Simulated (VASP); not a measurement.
Set up this calculation in VASP 6.6.1, as the native input.

```
Task                   : relaxation of cell and atoms
Functional             : PBEsol
Potentials or basis    : VASP PAW PBE potentials, release 64 (Mg, Pb_d, O)
Cutoff                 : 600 eV
k mesh                 : 6 × 6 × 6
Occupations            : fermi-dirac, width 0.03 eV
Spin                   : no spin polarisation
Dipole correction      : no
Further INCAR settings : ALGO = Normal; EDIFF = 1e-07; IBRION = 2; EDIFFG = -0.01; NSW = 100; ISIF = 3
```

The structure of MgPbO2 lies in POSCAR:

```
MgPbO2
1.0
   -3.4298568100      3.4298568100      2.8430967200
    3.4298568100     -3.4298568100      2.8430967200
    3.4298568100      3.4298568100     -2.8430967200
Mg Pb O
2 2 4
Direct
    0.7500000000      0.7500000000      0.0000000000
    0.2500000000      0.2500000000      0.0000000000
    0.2500000000      0.7500000000      0.5000000000
    0.7500000000      0.2500000000      0.5000000000
    0.1722588400      0.6722588400      0.8445176800
    0.6722588400      0.8277411600      0.5000000000
    0.3277411600      0.1722588400      0.5000000000
    0.8277411600      0.3277411600      0.1554823200
```

One way to write it, as run:

INCAR

```
SYSTEM = MgPbO2
PREC = Accurate
ENCUT = 600
EDIFF = 1E-7
ISMEAR = -1
SIGMA = 0.03
LREAL = .False.
LASPH = .True.
NELM = 120
ALGO = Normal
ISIF = 3
LWAVE = .False.
LCHARG = .False.
GGA = PS
IBRION = 2
NSW = 100
EDIFFG = -0.01
GGA_COMPAT = .False.
NELMIN = 4
```

KPOINTS

```
Automatic mesh
0
Gamma
  6 6 6
  0 0 0
```

Potentials or basis: VASP PAW PBE potentials, release 64 (Mg, Pb_d, O).

The run is started by

```console
$ cat potpaw_PBE.64/Mg/POTCAR potpaw_PBE.64/Pb_d/POTCAR potpaw_PBE.64/O/POTCAR > POTCAR
$ mpirun -np 1 vasp_std > vasp.out
```

It gave:

```json
{
  "Relaxed volume": "13.15 Å³/atom",
  "Relaxed cell": "a = 5.151 Å, b = 5.151 Å, c = 5.151 Å, α = 109.88°, β = 109.88°, γ = 108.65°",
  "Space group after relaxing (to 0.1 Å)": "P4/mmm (No. 123)",
  "Energy gained by relaxing": "664.7 meV/atom",
  "Ionic steps": "21",
  "Pressure after relaxing": "0.0 GPa",
  "Largest force after relaxing": "0.007 eV/Å",
  "Band gap on the k mesh": "0.58 eV (least direct gap 0.60 eV)"
}
```

Caveat: the volume moved by over 15 % at a fixed basis, so the end points are rough; the PAW data sets were made with another functional, which shifts forces and pressure a little; spin-orbit coupling is left out, which moves the levels of the heavy elements.

Wall time 41 min on 1 thread of Oxide Virtual Turin-like Processor, on a shared host, peak memory 0.42 GiB.
